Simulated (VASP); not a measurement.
Write the native input for VASP 6.6.1 that does the following.

* Task: single point
* Functional: PBE
* Potentials or basis: VASP PAW PBE potentials, release 64 (Al, Cr_pv, B, N)
* Cutoff: 520 eV
* k mesh: 12 × 12 × 8
* Occupations: gaussian, width 0.1 eV
* Spin: collinear spin, ferromagnetic start
* Starting moments: [0.0, 1.34, 0.0, 0.0, 0.0] μB
* Dipole correction: no
* Further INCAR settings: ALGO = Normal; EDIFF = 1e-06; NBANDS = 26

The structure of AlCrBN2 lies in POSCAR:

```
AlCrBN2
1.0
    4.7435000260      0.0000000000      0.0000000000
   -2.3717500130      4.1079915254      0.0000000000
    0.0000000000      0.0000000000      4.6916775191
Al Cr B N
1 1 1 2
Direct
    0.6666666667      0.3333333333      0.5000000000
    0.3333333333      0.6666666667      0.5000000000
    0.6666666667      0.3333333333      0.0000000000
    0.3333333333      0.6666666667      0.1268208433
    0.3333333333      0.6666666667      0.8731791567
```

The cell was generated, and may not be a known phase.

One way to write it, as run:

INCAR

```
PREC = Accurate
ENCUT = 520
EDIFF = 1E-6
ISMEAR = 0
SIGMA = 0.1
LREAL = False
LASPH = True
NELM = 150
ALGO = Normal
ISIF = 2
LWAVE = False
LCHARG = False
ISPIN = 2
MAGMOM = 0 1.34 0 0 0
LORBIT = 11
LMAXMIX = 4
GGA = PE
NBANDS = 26
```

KPOINTS

```
regular mesh
0
Gamma
  12 12 8
```

Potentials or basis: VASP PAW PBE potentials, release 64 (Al, Cr_pv, B, N).

The run is started by

```console
$ cat potpaw_PBE.64/Al/POTCAR potpaw_PBE.64/Cr_pv/POTCAR potpaw_PBE.64/B/POTCAR potpaw_PBE.64/N/POTCAR > POTCAR
$ mpirun -np 1 vasp_std > vasp.out
```

Results of the run:

The pressure is 0.2 GPa, the largest force is 0.373 eV/Å and the net moment is 1.64 μB per cell. The site moments are Al -0.05; Cr +1.91; B -0.04; N -0.06 μB. The valence electrons inside the program's atomic spheres are Al 0.77; Cr 11.07; B 1.42; N 3.88.

Caveat: the standard files for N, O and F lose accuracy on very short bonds; a cell with one magnetic atom can't hold antiferromagnetic order, which such compounds often take.

Wall time 8.1 min on 1 thread of Intel Xeon 8481C, with other jobs on the host, peak memory 0.49 GiB.
